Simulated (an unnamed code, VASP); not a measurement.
Ga: VASP beside the unnamed code

```
Ga
1.0
     1.40669   -4.02785   -0.04250
     1.40800    4.02830   -0.04180
    -0.22123    0.00027    3.38628
Ga
2
Direct
  0.86588 0.13444 0.25002
  0.13412 0.86556 0.74998
```

Change from the starting cell: all atoms moved at random, sigma 0.02 Å a component; relaxed back.

Alike in both runs: functional PBE; k mesh 12 × 12 × 10; occupations gaussian, width 0.15 eV; no spin polarisation.

The unnamed code relaxed the structure, and its values are those at the end. VASP's run is a single point on that final structure, the one shown.

|  | VASP | unnamed code |
| --- | --- | --- |
| version | VASP 6.6.1 | unnamed code |
| potentials or method | VASP PAW PBE potentials, release 64 (Ga_d) | scalar-relativistic, plane waves, PAW |
| plane-wave cutoff (eV) | 500 | 420 |
| valence electrons in the cell | 26 | 26 |

```tsv
	VASP	unnamed code	unnamed code less VASP
gap on the k mesh at the Fermi level (eV)	none	none	-
pressure (GPa)	0.0	0.0	+0.05
```

A gap of «none» marks a metal or a gap that the smearing closes.

How long it took:

- unnamed code: 222 s of wall time on 1 thread of an Arm Neoverse V2, started by `dft run input.yaml --threads 1 --pin off --max-ram 2560MiB --backend cpu --events-out ev --progress --plain --runs-dir out`.

Each time is that of a single run on a shared host, so it is rough. The unnamed code's time covers its whole relaxation, of 10 steps. The unnamed code was a development build. These times show the scale of the cost.
